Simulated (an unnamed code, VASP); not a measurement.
# One calculation of AgI, two programs

```
CELL_PARAMETERS angstrom
0.00000 3.23650 3.23650
3.23650 0.00000 3.23650
3.23650 3.23650 0.00000
ATOMIC_POSITIONS crystal
I 0.75000 0.75000 0.75000
Ag 0.00000 0.00000 0.00000
```

Alike in both runs: task single point; functional LDA; k mesh 7 × 7 × 7; occupations fermi-dirac, width 0.05 eV; no spin polarisation.

```csv
,VASP,unnamed code
version,VASP 6.6.1,unnamed code
potentials or method,"VASP PAW LDA potentials, release 64 (I, Ag)",unnamed-code PAW
plane-wave cutoff (eV),500,420
valence electrons in the cell,18,36
```

The unnamed code gave:

- gap on the k mesh at the Fermi level (eV): 1.05
- least direct gap on the mesh (eV): 1.05
- pressure (GPa): -2.1

**Question.** What did VASP give for the same quantities?

**Answer.** gap on the k mesh at the Fermi level (eV): 1.09; least direct gap on the mesh (eV): 1.09; pressure (GPa): -2.1.

LDA's correlation is that of Perdew and Zunger in VASP and of Perdew and Wang (1992) in the unnamed code. VASP's potentials hold 18 valence electrons a cell and the unnamed code's 36, so a difference there can come from the potentials and not from the codes.

Spin-orbit coupling is off throughout. Noted on the unnamed code's run: odd divisions of the mesh miss points on the zone boundary, where band edges often lie, so the gap on the mesh can be too wide.

Cost of the runs:

- unnamed code: 7.2 s of wall time on 2 threads of an Intel Xeon at 2.5 GHz (Skylake/Cascade Lake), started by `dft run input.yaml --threads 2 --pin off --max-ram 5632MiB --backend cpu --events-out ev --progress --plain --runs-dir out`.

Each run was timed once on a shared host, so it is rough. A time includes anything else that the run computed. The unnamed code was a development build. These times show the scale of the cost.
